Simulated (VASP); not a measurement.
# Y (P6_3/mmc) in VASP: relaxation of cell and atoms with PBEsol

Aim: the relaxation of cell and atoms of Y with PBEsol.

Everything below comes from runs of VASP 6.6.1. Logs are shortened: lines on timing, memory, paths and dates and some standing lists are left out, and cuts for length are marked.

**1. The cell of the first run**

The structure is hexagonal, space group P6_3/mmc (No. 194). The conventional cell has a = 3.647 Å, b = 3.647 Å, c = 5.731 Å, α = 90.00°, β = 90.00°, γ = 120.00°. Y (site symmetry -6m2) has 12 Y at 3.56 to 3.65 Å within 4.7 Å.

**2. Relaxation of cell and atoms, PBEsol**

Input file INCAR:

```
SYSTEM = Y
  PREC = Accurate
  ENCUT = 500
  EDIFF = 1E-7
  ISMEAR = 0
  SIGMA = 0.1
  LREAL = .FALSE.
  LASPH = .TRUE.
  NELM = 120
  ALGO = Normal
  ISIF = 3
  LWAVE = .FALSE.
  LCHARG = .FALSE.
  GGA = PS
  IBRION = 2
  NSW = 50
  EDIFFG = -0.03
  GGA_COMPAT = .FALSE.
  NELMIN = 4
```

Input file KPOINTS:

```
Automatic mesh
0
G
  7 7 4
  0 0 0
```

Input file POSCAR:

```
Y
1.0
    3.6474000000      0.0000000000      0.0000000000
   -1.8237000000      3.1587410000      0.0000000000
    0.0000000000      0.0000000000      5.7306000000
Y
2
Direct
    0.3333333333      0.6666666667      0.2500000000
    0.6666666667      0.3333333333      0.7500000000
```

Potentials or basis: VASP PAW PBE potentials, release 64 (Y_sv).

On the command line:

```console
$ cat potpaw_PBE.64/Y_sv/POTCAR > POTCAR
$ mpirun -np 1 vasp_std > vasp.out
```

OUTCAR:

```text
SYSTEM = Y
   PREC = Accurate
   ENCUT = 500
   EDIFF = 1E-7
   ISMEAR = 0
   LREAL = .FALSE.
   LASPH = .TRUE.
   NELM = 120
   ISIF = 3
   GGA = PS
   IBRION = 2
   NSW = 50
   EDIFFG = -0.03
   NELMIN = 4

 ion  position               nearest neighbor table
   1  0.333  0.667  0.250-   2 3.56   2 3.56   2 3.56   2 3.56   2 3.56   2 3.56
   2  0.667  0.333  0.750-   1 3.56   1 3.56   1 3.56   1 3.56   1 3.56   1 3.56

  LATTYP: Found a hexagonal cell.
 ALAT       =     3.6474000000
 C/A-ratio  =     1.5711465702

  Lattice vectors:

 A1 = (   3.6474000000,   0.0000000000,   0.0000000000)
 A2 = (  -1.8237000000,   3.1587410000,   0.0000000000)
 A3 = (   0.0000000000,   0.0000000000,   5.7306000000)

Analysis of symmetry for initial positions (statically):
=====================================================================
 Subroutine PRICEL returns:
 Original cell was already a primitive cell.

 Routine SETGRP: Setting up the symmetry group for a
 hexagonal supercell.

 Subroutine GETGRP returns: Found 24 space group operations
 (whereof 12 operations were pure point group operations)
 out of a pool of 24 trial point group operations.

The static configuration has the point symmetry D_3d.
 The point group associated with its full space group is D_6h.

Analysis of symmetry for dynamics (positions and initial velocities):
=====================================================================
 Subroutine PRICEL returns:
 Original cell was already a primitive cell.

 Routine SETGRP: Setting up the symmetry group for a
 hexagonal supercell.

 Subroutine GETGRP returns: Found 24 space group operations
 (whereof 12 operations were pure point group operations)
 out of a pool of 24 trial point group operations.

The dynamic configuration has the point symmetry D_3d.
 The point group associated with its full space group is D_6h.

 Subroutine INISYM returns: Found 24 space group operations
 (whereof 12 operations are pure point group operations),
 and found     1 'primitive' translations

----------------------------------------------------------------------------------------

                                     Primitive cell

  volume of cell :      66.0233

  direct lattice vectors                    reciprocal lattice vectors
     3.647400000  0.000000000  0.000000000     0.274167900  0.158290914  0.000000000
    -1.823700000  3.158741000  0.000000000     0.000000000  0.316581828  0.000000000
     0.000000000  0.000000000  5.730600000     0.000000000  0.000000000  0.174501797

  length of vectors
     3.647400000  3.647399950  5.730600000     0.316581824  0.316581828  0.174501797

  position of ions in fractional coordinates (direct lattice)
     0.333333333  0.666666667  0.250000000
     0.666666667  0.333333333  0.750000000

  ion indices of the primitive-cell ions
   primitive index   ion index
                 1           1
                 2           2

----------------------------------------------------------------------------------------

 KPOINTS: Automatic mesh

Automatic generation of k-mesh.
 Grid dimensions read from file:
 generate k-points for:    7    7    4

 Generating k-lattice:

  Cartesian coordinates                     Fractional coordinates (reciprocal lattice)
     0.039166843  0.022612988  0.000000000     0.142857143 -0.000000000  0.000000000
     0.000000000  0.045225975  0.000000000     0.000000000  0.142857143  0.000000000
     0.000000000  0.000000000  0.043625449     0.000000000  0.000000000  0.250000000

  Length of vectors
     0.045225975  0.045225975  0.043625449

  Shift w.r.t. Gamma in fractional coordinates (k-lattice)
     0.000000000  0.000000000  0.000000000

 Subroutine IBZKPT returns following result:
 ===========================================

 Found     24 irreducible k-points:

 Following reciprocal coordinates:
            Coordinates               Weight
  0.000000  0.000000  0.000000      1.000000
  0.142857  0.000000  0.000000      6.000000
  0.285714 -0.000000  0.000000      6.000000
  0.428571  0.000000  0.000000      6.000000
  0.142857  0.142857  0.000000      6.000000
  0.285714  0.142857  0.000000     12.000000
[... 16 lines left out ...]
  0.428571  0.142857  0.500000      6.000000
  0.285714  0.285714  0.500000      6.000000
   k-points           NKPTS =     24   k-points in BZ     NKDIM =     24   number of bands    NBANDS=     15
   number of dos      NEDOS =    301   number of ions     NIONS =      2
   total plane-waves  NPLWV =  32928
   dimension x,y,z NGX =    28 NGY =   28 NGZ =   42
   dimension x,y,z NGXF=    56 NGYF=   56 NGZF=   84
   ions per type =               2
   NGX,Y,Z   is equivalent  to a cutoff of  12.76, 12.76, 12.18 a.u.
   NGXF,Y,Z  is equivalent  to a cutoff of  25.52, 25.52, 24.37 a.u.
 SYSTEM =  Y
   PREC   = accura    normal or accurate (medium, high low for compatibility)
   ISTART =      0    job   : 0-new  1-cont  2-samecut
   ICHARG =      2    charge: 1-file 2-atom 10-const
   ISPIN  =      1    spin polarized calculation?
   LNONCOLLINEAR =      F non collinear calculations
   LSORBIT =      F    spin-orbit coupling
   LASPH  =      T    aspherical Exc in radial PAW
   ENCUT  =  500.0 eV  36.75 Ry    6.06 a.u.   6.65  6.65 10.45*2*pi/ulx,y,z
   NELM   =    120;   NELMIN=  4; NELMDL= -5     # of ELM steps
   EDIFF  = 0.1E-06   stopping-criterion for ELM
   LREAL  =      F    real-space projection
   EDIFFG = -.3E-01   stopping-criterion for IOM
   NSW    =     50    number of steps for IOM
   IBRION =      2    ionic relax: 0-MD 1-quasi-New 2-CG
   NFREE  =      1    steps in history (QN), initial steepest desc. (CG)
   ISIF   =      3    stress and relaxation
   ISYM   =      2    0-nonsym 1-usesym 2-fastsym
   POTIM  = 0.5000    time-step for ionic-motion
   TEBEG  =    0.0;   TEEND  =   0.0 temperature during run
   PSTRESS=    0.0 pullay stress
   NELECT =      22.0000    total number of electrons
   NUPDOWN=      -1.0000    fix difference up-down
   EMIN   =  10.00;   EMAX   =-10.00  energy-range for DOS
   EFERMI =   0.00;   METHOD = LEGACY
   ISMEAR =     0;   SIGMA  =   0.10  broadening in eV -4-tet -1-fermi 0-gaus
   EFERMI_NEDOS =   21; number of points for ismear=-14 and -15
   IALGO  =     38    algorithm
   IMIX   =      4    mixing-type and parameters
     AMIX     =   0.40;   BMIX     =  1.00
     AMIX_MAG =   1.60;   BMIX_MAG =  1.00
  volume/ion in A,a.u.               =      33.01       222.77
  Fermi-wavevector in a.u.,A,eV,Ry     =   1.134967  2.144777 17.526345  1.288150
  Thomas-Fermi vector in A             =   2.271671
   LORBIT       =      0    0 simple, 1 ext, 2 COOP (PROOUT), +10 PAW based schemes
   GGA     = PS    functional components
   LHFCALC =     F    Hartree Fock is set to
   AEXX    =    0.0000 exact exchange contribution
   IVDW    =     0    specifies the selected vdW correction
   LEPSILON=     F    determine dielectric tensor
   LRPA    =     F    only Hartree local field effects (RPA)
 conjugate gradient relaxation of ions
 non-spin polarized calculation
 Gauss-broadening in eV      SIGMA  =   0.10
  energy-cutoff  :      500.00
  volume of cell :       66.02
 maximum number of plane-waves:      1701
 NGX is ok and might be reduce to    28

--------------------------------------- Ionic step        1  -------------------------------------------

 number of electron      21.9999999 magnetization

 Free energy of the ion-electron system (eV)
  ---------------------------------------------------
  ext. energy  EPLUGINS =         0.00000000
  ---------------------------------------------------
  free energy    TOTEN  =       -13.62972932 eV

  energy without entropy =      -13.61151614  energy(sigma->0) =      -13.62062273

------------------------ aborting loop because EDIFF is reached ----------------------------------------

  FORCE on cell =-STRESS in cart. coord.  units (eV):
  Direction    XX          YY          ZZ          XY          YZ          ZX
  --------------------------------------------------------------------------------------
  -------------------------------------------------------------------------------------
  Total       -0.7388781     -0.7388781     -1.1012595      0.0000000      0.0000000      0.0000000
  in kB      -17.9302312    -17.9302306    -26.7240789      0.0000000      0.0000000      0.0000000
  external PRESSURE =     -20.8615136 kB  Pullay stress =       0.0000000 kB

 VOLUME and BASIS-vectors are now :
 -----------------------------------------------------------------------------
  energy-cutoff  :      500.00
  volume of cell :       66.02
      direct lattice vectors                 reciprocal lattice vectors
     3.647400000  0.000000000  0.000000000     0.274167900  0.158290914  0.000000000
    -1.823700000  3.158741000  0.000000000     0.000000000  0.316581828  0.000000000
     0.000000000  0.000000000  5.730600000     0.000000000  0.000000000  0.174501797

 POSITION                                       TOTAL-FORCE (eV/Angst)
 -----------------------------------------------------------------------------------
     -0.00000      2.10583      1.43265        -0.000000     -0.000000      0.000000
      1.82370      1.05291      4.29795         0.000000      0.000000      0.000000
 -----------------------------------------------------------------------------------
    total drift:                               -0.000000      0.000000     -0.000000

  FREE ENERGIE OF THE ION-ELECTRON SYSTEM (eV)
  ---------------------------------------------------
  free  energy   TOTEN  =       -13.6297293224 eV
[... 125 lines left out ...]
 VOLUME and BASIS-vectors are now :
 -----------------------------------------------------------------------------
  energy-cutoff  :      500.00
  volume of cell :       62.76
      direct lattice vectors                 reciprocal lattice vectors
     3.599730107  0.000000000 -0.000000000     0.277798604  0.160387102 -0.000000000
    -1.799865054  3.117457664  0.000000000    -0.000000000  0.320774204 -0.000000000
    -0.000000000  0.000000000  5.592512164     0.000000000 -0.000000000  0.178810519

 POSITION                                       TOTAL-FORCE (eV/Angst)
 -----------------------------------------------------------------------------------
     -0.00000      2.07831      1.39813        -0.000000      0.000000      0.000000
      1.79987      1.03915      4.19438         0.000000     -0.000000      0.000000
 -----------------------------------------------------------------------------------
    total drift:                               -0.000000      0.000000     -0.000000

  FREE ENERGIE OF THE ION-ELECTRON SYSTEM (eV)
  ---------------------------------------------------
  free  energy   TOTEN  =       -13.6536468620 eV

  energy  without entropy=      -13.6348010209  energy(sigma->0) =      -13.64422394

--------------------------------------- Ionic step        6  -------------------------------------------

 number of electron      22.0000002 magnetization

 Free energy of the ion-electron system (eV)
  ---------------------------------------------------
  ext. energy  EPLUGINS =         0.00000000
  ---------------------------------------------------
  free energy    TOTEN  =       -13.65380965 eV

  energy without entropy =      -13.63526464  energy(sigma->0) =      -13.64453714

 E-fermi :   3.1236     XC(G=0):  -9.7119

 val. band max:        3.0912340780   @ k =   0.4286   0.0000   0.2500
 cond. band min:       3.1341911438   @ k =   0.2857   0.2857   0.5000
 fundamental gap:      0.0429570658
 Fermi energy:         3.1236338376

 k-point     1 :       0.0000    0.0000    0.0000
  band No.  band energies     occupation
      1     -39.3956      2.00000
      2     -39.3006      2.00000
      3     -19.7577      2.00000
      4     -19.2076      2.00000
      5     -19.2076      2.00000
      6     -19.0961      2.00000
      7     -19.0961      2.00000
      8     -19.0391      2.00000
      9      -1.6682      2.00000
     10       1.1763      2.00000
     11       4.2478      0.00000
     12       4.8491      0.00000
     13       4.8491      0.00000
     14       5.3008      0.00000
     15       5.5177      0.00000

 k-point     2 :       0.1429    0.0000    0.0000
  band No.  band energies     occupation
      1     -39.3838      2.00000
      2     -39.2972      2.00000
      3     -19.7160      2.00000
      4     -19.2868      2.00000
      5     -19.2349      2.00000
      6     -19.1790      2.00000
      7     -19.1057      2.00000
      8     -19.0605      2.00000
      9      -1.2253      2.00000
     10       1.5718      2.00000
     11       3.7574      0.00000
     12       4.0790      0.00000
     13       5.0888      0.00000
     14       5.2671      0.00000
     15       5.4570      0.00000
[... 407 lines left out ...]
 VOLUME and BASIS-vectors are now :
 -----------------------------------------------------------------------------
  energy-cutoff  :      500.00
  volume of cell :       62.80
      direct lattice vectors                 reciprocal lattice vectors
     3.605860999  0.000000000 -0.000000000     0.277326275  0.160114403  0.000000000
    -1.802930499  3.122767172  0.000000000    -0.000000000  0.320228805 -0.000000000
    -0.000000000  0.000000000  5.576839336     0.000000000 -0.000000000  0.179313037

 POSITION                                       TOTAL-FORCE (eV/Angst)
 -----------------------------------------------------------------------------------
     -0.00000      2.08184      1.39421         0.000000      0.000000      0.000000
      1.80293      1.04092      4.18263        -0.000000     -0.000000      0.000000
 -----------------------------------------------------------------------------------
    total drift:                               -0.000000      0.000000     -0.000000

  FREE ENERGIE OF THE ION-ELECTRON SYSTEM (eV)
  ---------------------------------------------------
  free  energy   TOTEN  =       -13.6538096525 eV

  energy  without entropy=      -13.6352646351  energy(sigma->0) =      -13.64453714

 reached required accuracy - stopping structural energy minimisation
```

It took 1.8 min on 1 thread of Intel Xeon 8481C, shared host; peak memory 0.2 GiB.

Results:

```yaml
Free_energy: -13.6538 eV
Relaxed_volume: 31.40 Å³/atom
Relaxed_cell: a = 3.606 Å, b = 3.606 Å, c = 5.577 Å, α = 90.00°, β = 90.00°, γ = 120.00°
Space_group_after_relaxing_to_0.1_Å: P6_3/mmc (No. 194)
Energy_gained_by_relaxing: 12.0 meV/atom
Ionic_steps: 6
Pressure_after_relaxing: 0.0 GPa
Band_gap_on_the_k_mesh: zero (bands 11 and 12 overlap by 1.62 eV)
```

The path:
| step | energy change (eV) | largest force (eV/Å) | pressure (GPa) | volume (Å³) |
| --- | --- | --- | --- | --- |
| 1 | 0.0000 | 0.0000 | -2.09 | 66.02 |
| 2 | -0.0225 | 0.0000 | 0.52 | 62.00 |
| 3 | -0.0236 | 0.0000 | 0.05 | 62.66 |
| 4 | -0.0236 | 0.0000 | -0.02 | 62.73 |
| 5 | -0.0239 | 0.0000 | -0.02 | 62.76 |
| 6 | -0.0241 | 0.0000 | -0.04 | 62.80 |

Final structure:
```xyz
2
Lattice="3.6059 0.0000 0.0000 -1.8029 3.1228 0.0000 0.0000 0.0000 5.5768" Properties=species:S:1:pos:R:3 pbc="T T T"
Y     0.0000    2.0818    1.3942
Y     1.8029    1.0409    4.1826
```

Caveat: the PAW data sets were made with another functional, which shifts forces and pressure a little.

The gap in the log of VASP goes by the Fermi energy; the results here count the filled bands.